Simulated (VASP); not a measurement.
# Sr2Al3Ge (P-6m2) in VASP: notebook

Runs on Sr2Al3Ge. Level: LDA. Tasks: single point.

Everything below comes from runs of VASP 6.6.1. Logs are shortened: lines on timing, memory, paths and dates and some standing lists are left out, and cuts for length are marked.

## 1. The cell of the first run

Symmetry: P-6m2, No. 187, hexagonal system. The conventional cell has a = 4.420 Å, b = 4.420 Å, c = 9.628 Å, α = 90.00°, β = 90.00°, γ = 120.00°. Sr (site symmetry 3m) has 9 Al at 3.50 to 3.52 Å and 3 Ge at 3.52 Å and 8 Sr at 4.42 to 4.85 Å within 4.9 Å. Al (site symmetry -6m2) has 3 Al at 2.55 Å and 6 Sr at 3.50 Å within 3.5 Å. Within 3.6 Å of Al (site symmetry -6m2) lie 3 Ge at 2.55 Å and 6 Sr at 3.52 Å. Within 3.5 Å of Al (site symmetry -6m2) lie 3 Al at 2.55 Å and 6 Sr at 3.50 Å. Ge (site symmetry -6m2) has 3 Al at 2.55 Å and 6 Sr at 3.52 Å within 3.6 Å.

## 2. Single point, LDA

Contents of INCAR:

```
PREC = Accurate ; ENCUT = 500
EDIFF = 1E-6 ; ISMEAR = -1
SIGMA = 0.15 ; LREAL = F
LASPH = T ; NELM = 120
ALGO = Normal ; ISIF = 2
LWAVE = F ; LCHARG = T
LELF = T ; LVHAR = T
NBANDS = 30 ; GGA_COMPAT = F
```

Contents of KPOINTS:

```
Automatic mesh
0
Gamma
  5 5 2
```

Contents of POSCAR:

```
Sr2Al3Ge
1.0
    4.4198820000      0.0000000000      0.0000000000
   -2.2099410000      3.8277300937      0.0000000000
    0.0000000000      0.0000000000      9.6284860000
Sr Al Ge
2 3 1
Direct
    0.3333330000      0.6666670000      0.2516720000
    0.3333330000      0.6666670000      0.7483280000
    0.6666670000      0.3333330000      0.5000000000
    0.0000000000      0.0000000000      0.0000000000
    0.0000000000      0.0000000000      0.5000000000
    0.6666670000      0.3333330000      0.0000000000
```

Potentials or basis: VASP PAW LDA potentials, release 64 (Sr_sv, Al, Ge_d).

Run with:

```console
> cat potpaw_LDA.64/Sr_sv/POTCAR potpaw_LDA.64/Al/POTCAR potpaw_LDA.64/Ge_d/POTCAR > POTCAR
> mpirun -np 1 vasp_std > vasp.out
```

OUTCAR:

```text
PREC = Accurate
   ENCUT = 500
   EDIFF = 1E-6
   ISMEAR = -1
   LREAL = F
   LASPH = T
   NELM = 120
   ISIF = 2

 ion  position               nearest neighbor table
   1  0.333  0.667  0.252-   3 3.50   5 3.50   3 3.50   5 3.50   5 3.50   3 3.50   6 3.52   4 3.52
                             6 3.52   4 3.52   4 3.52   6 3.52   2 4.78   2 4.85
   2  0.333  0.667  0.748-   3 3.50   5 3.50   3 3.50   5 3.50   5 3.50   3 3.50   6 3.52   4 3.52
                             6 3.52   4 3.52   4 3.52   6 3.52   1 4.78   1 4.85
   3  0.667  0.333  0.500-   5 2.55   5 2.55   5 2.55   2 3.50   1 3.50   2 3.50   1 3.50   1 3.50
                             2 3.50
   4  0.000  0.000  0.000-   6 2.55   6 2.55   6 2.55   1 3.52   2 3.52   1 3.52   2 3.52   1 3.52
                             2 3.52
   5  0.000  0.000  0.500-   3 2.55   3 2.55   3 2.55   1 3.50   2 3.50   1 3.50   2 3.50   1 3.50
                             2 3.50
   6  0.667  0.333  0.000-   4 2.55   4 2.55   4 2.55   2 3.52   1 3.52   2 3.52   1 3.52   1 3.52
                             2 3.52

  LATTYP: Found a hexagonal cell.
 ALAT       =     4.4198820000
 C/A-ratio  =     2.1784486554

  Lattice vectors:

 A1 = (   4.4198820000,   0.0000000000,   0.0000000000)
 A2 = (  -2.2099410000,   3.8277300937,   0.0000000000)
 A3 = (   0.0000000000,   0.0000000000,   9.6284860000)

Analysis of symmetry for initial positions (statically):
=====================================================================
 Subroutine PRICEL returns:
 Original cell was already a primitive cell.

 Routine SETGRP: Setting up the symmetry group for a
 hexagonal supercell.

 Subroutine GETGRP returns: Found 12 space group operations
 (whereof 12 operations were pure point group operations)
 out of a pool of 24 trial point group operations.

The static configuration has the point symmetry D_3h.

Analysis of symmetry for dynamics (positions and initial velocities):
=====================================================================
 Subroutine PRICEL returns:
 Original cell was already a primitive cell.

 Routine SETGRP: Setting up the symmetry group for a
 hexagonal supercell.

 Subroutine GETGRP returns: Found 12 space group operations
 (whereof 12 operations were pure point group operations)
 out of a pool of 24 trial point group operations.

The dynamic configuration has the point symmetry D_3h.

 Subroutine INISYM returns: Found 12 space group operations
 (whereof 12 operations are pure point group operations),
 and found     1 'primitive' translations

[... 91 lines left out ...]
   IBRION =     -1    ionic relax: 0-MD 1-quasi-New 2-CG
   NFREE  =      0    steps in history (QN), initial steepest desc. (CG)
   ISIF   =      2    stress and relaxation
   ISYM   =      2    0-nonsym 1-usesym 2-fastsym
   POTIM  = 0.5000    time-step for ionic-motion
   TEBEG  =    0.0;   TEEND  =   0.0 temperature during run
   PSTRESS=    0.0 pullay stress
   NELECT =      43.0000    total number of electrons
   NUPDOWN=      -1.0000    fix difference up-down
   EMIN   =  10.00;   EMAX   =-10.00  energy-range for DOS
   EFERMI =   0.00;   METHOD = LEGACY
   ISMEAR =    -1;   SIGMA  =   0.15  broadening in eV -4-tet -1-fermi 0-gaus
   EFERMI_NEDOS =   21; number of points for ismear=-14 and -15
   IALGO  =     38    algorithm
   IMIX   =      4    mixing-type and parameters
     AMIX     =   0.40;   BMIX     =  1.00
     AMIX_MAG =   1.60;   BMIX_MAG =  1.00
  volume/ion in A,a.u.               =      27.15       183.21
  Fermi-wavevector in a.u.,A,eV,Ry     =   1.050173  1.984540 15.005376  1.102864
  Thomas-Fermi vector in A             =   2.185166
   LORBIT       =      0    0 simple, 1 ext, 2 COOP (PROOUT), +10 PAW based schemes
   GGA     = CA    functional components
   LHFCALC =     F    Hartree Fock is set to
   AEXX    =    0.0000 exact exchange contribution
   IVDW    =     0    specifies the selected vdW correction
   LEPSILON=     F    determine dielectric tensor
   LRPA    =     F    only Hartree local field effects (RPA)
 non-spin polarized calculation
  energy-cutoff  :      500.00
  volume of cell :      162.90
 maximum number of plane-waves:      4150
   NGX = 17   NGY = 17   NGZ = 35

 number of electron      43.0000009 magnetization

 Free energy of the ion-electron system (eV)
  ---------------------------------------------------
  ext. energy  EPLUGINS =         0.00000000
  ---------------------------------------------------
  free energy    TOTEN  =       -23.69473792 eV

  energy without entropy =      -23.44063705  energy(sigma->0) =      -23.56768748

 E-fermi :   3.5818     XC(G=0):  -9.1941

 val. band max:        3.5652912268   @ k =   0.4000   0.0000   0.5000
 cond. band min:       3.6013385022   @ k =   0.4000   0.2000   0.5000
 fundamental gap:      0.0360472754
 Fermi energy:         3.5817946894

 k-point     1 :       0.0000    0.0000    0.0000
  band No.  band energies     occupation
      1     -31.6843      2.00000
      2     -31.6832      2.00000
      3     -20.6819      2.00000
      4     -20.6819      2.00000
      5     -20.6569      2.00000
      6     -20.6524      2.00000
[... 319 lines left out ...]
     29       7.7003      0.00000
     30       7.9066      0.00000

------------------------ aborting loop because EDIFF is reached ----------------------------------------

  FORCE on cell =-STRESS in cart. coord.  units (eV):
  Direction    XX          YY          ZZ          XY          YZ          ZX
  --------------------------------------------------------------------------------------
  -------------------------------------------------------------------------------------
  Total       -2.9171793     -2.9171793     -2.8735513      0.0000000     -0.0000000     -0.0000000
  in kB      -28.6921911    -28.6921911    -28.2630846      0.0000000     -0.0000000     -0.0000000
  external PRESSURE =     -28.5491556 kB  Pullay stress =       0.0000000 kB

 VOLUME and BASIS-vectors are now :
 -----------------------------------------------------------------------------
  energy-cutoff  :      500.00
  volume of cell :      162.90
      direct lattice vectors                 reciprocal lattice vectors
     4.419882000  0.000000000  0.000000000     0.226250384  0.130625720  0.000000000
    -2.209941000  3.827730094  0.000000000     0.000000000  0.261251440  0.000000000
     0.000000000  0.000000000  9.628486000     0.000000000  0.000000000  0.103858488

 POSITION                                       TOTAL-FORCE (eV/Angst)
 -----------------------------------------------------------------------------------
     -0.00000      2.55182      2.42322         0.000000     -0.000000     -0.047871
     -0.00000      2.55182      7.20527         0.000000      0.000000      0.047871
      2.20994      1.27591      4.81424        -0.000000      0.000000      0.000000
      0.00000      0.00000      0.00000        -0.000000      0.000000      0.000000
      0.00000      0.00000      4.81424        -0.000000      0.000000      0.000000
      2.20994      1.27591      0.00000         0.000000      0.000000      0.000000
 -----------------------------------------------------------------------------------
    total drift:                                0.001898     -0.001096      0.000000

  FREE ENERGIE OF THE ION-ELECTRON SYSTEM (eV)
  ---------------------------------------------------
  free  energy   TOTEN  =       -23.6947379153 eV

  energy  without entropy=      -23.4406370509  energy(sigma->0) =      -23.56768748
```

stdout:

```text
POSCAR found type information on POSCAR SrAlGe
 POSCAR found :  3 types and       6 ions
 scaLAPACK will be used
 LDA part: xc-table for (Slater(with rela. corr.)+CA(PZ))
 , standard interpolation
 POSCAR, INCAR and KPOINTS ok, starting setup
 FFT: planning ... GRIDC
 FFT: planning ... GRID_SOFT
 FFT: planning ... GRID
 WAVECAR not read
 entering main loop
```

It took 32 s on 1 thread of Intel Xeon 8481C, shared host; peak memory 0.23 GiB.

Results:

| Property | Result |
| --- | --- |
| Free energy | -23.6947 eV |
| Pressure | -2.9 GPa |
| Largest force | 0.048 eV/Å |
| Band gap on the k mesh | zero (an odd number of electrons rules out a gap without spin polarisation) |

Forces in eV/Å, atoms in the order of the input:
```
Sr   0.000  0.000 -0.048
Sr   0.000  0.000  0.048
Al   0.000  0.000  0.000
Al   0.000  0.000  0.000
Al   0.000  0.000  0.000
Ge   0.000  0.000  0.000
```

## 3. Single point, LDA

Contents of INCAR:

```
SYSTEM = Sr2Al3Ge
  PREC = Accurate
  ENCUT = 500
  EDIFF = 1E-6
  ISMEAR = -1
  SIGMA = 0.05
  LREAL = .FALSE.
  LASPH = .TRUE.
  NELM = 120
  ALGO = Normal
  ISIF = 2
  LWAVE = .FALSE.
  LCHARG = .TRUE.
  LELF = .TRUE.
  LVHAR = .TRUE.
  NBANDS = 30
  GGA_COMPAT = .FALSE.
```

Contents of KPOINTS:

```
regular mesh
0
G
  5 5 2
  0 0 0
```

POSCAR is that of step 2.

Potentials or basis: VASP PAW LDA potentials, release 64 (Sr_sv, Al, Ge_d).

Run with:

```console
> cat potpaw_LDA.64/Sr_sv/POTCAR potpaw_LDA.64/Al/POTCAR potpaw_LDA.64/Ge_d/POTCAR > POTCAR
> mpirun -np 1 vasp_std > vasp.out
```

Wall time 50 s (1 thread of Intel Xeon 8481C, shared host); peak memory 0.23 GiB.

The run converged. Its results:

| Quantity | Value |
| --- | --- |
| Free energy | -23.5702 eV |
| Pressure | -2.8 GPa |
| Largest force | 0.003 eV/Å |
| Band gap on the k mesh | zero (an odd number of electrons rules out a gap without spin polarisation) |

Forces in eV/Å, atoms in the order of the input:
```
Sr   0.000  0.000 -0.003
Sr   0.000  0.000  0.003
Al   0.000  0.000  0.000
Al   0.000  0.000  0.000
Al   0.000  0.000  0.000
Ge   0.000  0.000  0.000
```

Levels at points of the mesh, in eV from the Fermi level:
| k point | band 19 | band 20 | band 21 | band 22 | band 23 | band 24 |
| --- | --- | --- | --- | --- | --- | --- |
| (0.00, 0.00, 0.00) | -0.84 | -0.39 | 0.46 | 0.51 | 0.51 | 1.62 |
| (0.00, 0.00, 0.50) | -0.97 | -0.02 | 0.41 | 0.41 | 1.87 | 1.91 |

## 4. Single point, LDA

Contents of INCAR:

```
PREC = Accurate
ENCUT = 500
EDIFF = 1E-6
ISMEAR = -1
SIGMA = 0.1
LREAL = F
LASPH = T
NELM = 120
ALGO = Normal
ISIF = 2
LWAVE = F
LCHARG = T
GGA = CA
LELF = T
LVHAR = T
NBANDS = 30
GGA_COMPAT = F
```

Contents of KPOINTS:

```
Automatic mesh
0
Gamma
  5 5 2
```

POSCAR is that of step 3.

Run with:

```console
> cat potpaw_LDA.64/Sr_sv/POTCAR potpaw_LDA.64/Al/POTCAR potpaw_LDA.64/Ge_d/POTCAR > POTCAR
> mpirun -np 1 vasp_std > vasp.out
```

Run time: 37 s. Hardware: 1 thread of Intel Xeon 8481C, shared host; peak memory 0.24 GiB.

Results (log left out):

| Quantity | Value |
| --- | --- |
| Free energy | -23.6207 eV |
| Pressure | -2.8 GPa |
| Largest force | 0.030 eV/Å |
| Band gap on the k mesh | zero (an odd number of electrons rules out a gap without spin polarisation) |

Forces in eV/Å, atoms in the order of the input:
```
Sr   0.000  0.000 -0.030
Sr   0.000  0.000  0.030
Al   0.000  0.000  0.000
Al   0.000  0.000  0.000
Al   0.000  0.000  0.000
Ge   0.000  0.000  0.000
```

Levels at points of the mesh, in eV from the Fermi level:
| k point | band 18 | band 19 | band 20 | band 21 | band 22 | band 23 | band 24 | band 25 |
| --- | --- | --- | --- | --- | --- | --- | --- | --- |
| (0.00, 0.00, 0.00) | -1.00 | -0.87 | -0.40 | 0.45 | 0.47 | 0.47 | 1.60 | 1.60 |
| (0.00, 0.00, 0.50) | -0.98 | -0.98 | -0.03 | 0.37 | 0.37 | 1.85 | 1.90 | 1.90 |

## 5. Single point, LDA

Contents of INCAR:

```
SYSTEM = Sr2Al3Ge
  PREC = Accurate
  ENCUT = 500
  EDIFF = 1E-6
  ISMEAR = -1
  SIGMA = 0.25
  LREAL = .False.
  LASPH = .True.
  NELM = 120
  ALGO = Normal
  ISIF = 2
  LWAVE = .False.
  LCHARG = .False.
  NBANDS = 30
  GGA_COMPAT = .False.
```

Contents of KPOINTS:

```
regular mesh
0
Gamma
  5 5 2
  0 0 0
```

POSCAR is that of step 4.

Run with:

```console
> cat potpaw_LDA.64/Sr_sv/POTCAR potpaw_LDA.64/Al/POTCAR potpaw_LDA.64/Ge_d/POTCAR > POTCAR
> mpirun -np 1 vasp_std > vasp.out
```

Wall time 32 s (1 thread of Intel Xeon 8481C, shared host); peak memory 0.23 GiB.

The run converged. Its results:

```yaml
Free_energy: -23.9073 eV
Pressure: -2.8 GPa
Largest_force: 0.076 eV/Å
Band_gap_on_the_k_mesh: zero (an odd number of electrons rules out a gap without spin polarisation)
```

Forces in eV/Å, atoms in the order of the input:
```
Sr   0.000  0.000 -0.076
Sr   0.000  0.000  0.076
Al   0.000  0.000  0.000
Al   0.000  0.000  0.000
Al   0.000  0.000  0.000
Ge   0.000  0.000  0.000
```

Stress tensor (GPa, compression positive):
```
-2.73  0.00  0.00
 0.00 -2.73  0.00
 0.00  0.00 -2.90
```

Levels at points of the mesh, in eV from the Fermi level:
```tsv
k point	band 17	band 18	band 19	band 20	band 21	band 22	band 23	band 24	band 25	band 26
(0.00, 0.00, 0.00)	-1.01	-1.01	-0.93	-0.42	0.36	0.36	0.41	1.55	1.55	2.59
(0.00, 0.00, 0.50)	-2.49	-0.99	-0.99	-0.05	0.26	0.26	1.80	1.88	1.88	2.12
```

Caveat: so wide a smearing shifts energies and pressures.

## 6. Single point, LDA

Contents of INCAR:

```
SYSTEM = Sr2Al3Ge
PREC = Accurate
ENCUT = 500
EDIFF = 1E-6
ISMEAR = -1
SIGMA = 0.025
LREAL = .False.
LASPH = .True.
NELM = 120
ALGO = Normal
ISIF = 2
LWAVE = .False.
LCHARG = .True.
LELF = .True.
LVHAR = .True.
NBANDS = 30
GGA_COMPAT = .False.
```

KPOINTS is that of step 5.

POSCAR is that of step 5.

Potentials or basis: VASP PAW LDA potentials, release 64 (Sr_sv, Al, Ge_d).

Run with:

```console
> cat potpaw_LDA.64/Sr_sv/POTCAR potpaw_LDA.64/Al/POTCAR potpaw_LDA.64/Ge_d/POTCAR > POTCAR
> mpirun -np 1 vasp_std > vasp.out
```

Run time: 33 s. Hardware: 1 thread of Intel Xeon (Emerald Rapids), shared host; peak memory 0.24 GiB.

It converged, with:

```
Free energy            : -23.5568 eV
Pressure               : -2.8 GPa
Largest force          : 0.012 eV/Å
Band gap on the k mesh : zero (an odd number of electrons rules out a gap without spin polarisation)
```

Forces on the atoms (eV/Å):
```
Sr   0.000  0.000  0.012
Sr   0.000  0.000 -0.012
Al   0.000  0.000  0.000
Al   0.000  0.000  0.000
Al   0.000  0.000  0.000
Ge   0.000  0.000  0.000
```

Stress tensor (GPa, compression positive):
```
-2.68  0.00  0.00
 0.00 -2.68  0.00
 0.00  0.00 -2.94
```

Levels at points of the mesh, in eV from the Fermi level:
```csv
k point,band 18,band 19,band 20,band 21,band 22,band 23,band 24,band 25
"(0.00, 0.00, 0.00)",-0.99,-0.84,-0.40,0.45,0.53,0.53,1.62,1.62
"(0.00, 0.00, 0.50)",-0.97,-0.97,-0.03,0.43,0.43,1.86,1.91,1.91
```

## 7. Overview

| smearing | gap on the mesh (eV) | pressure (GPa) | largest force (eV/Å) |
| --- | --- | --- | --- |
| fermi-dirac 0.15 eV | none | -2.9 | 0.05 |
| fermi-dirac 0.05 eV | none | -2.8 | - |
| fermi-dirac 0.1 eV | none | -2.8 | 0.03 |
| fermi-dirac 0.25 eV | none | -2.8 | 0.08 |
| fermi-dirac 0.025 eV | none | -2.8 | 0.01 |

Alike in all rows: task single point; level LDA; potentials or basis VASP PAW LDA potentials, release 64 (Sr_sv, Al, Ge_d); no spin polarisation; cell as given; k mesh 5 × 5 × 2; cutoff (eV) 500.

Caveats: so wide a smearing shifts energies and pressures (at least some runs).

Total energies depend on the potentials used, so only differences within one code and one set of settings carry meaning.

The gap in the log of VASP goes by the Fermi energy; the results here count the filled bands.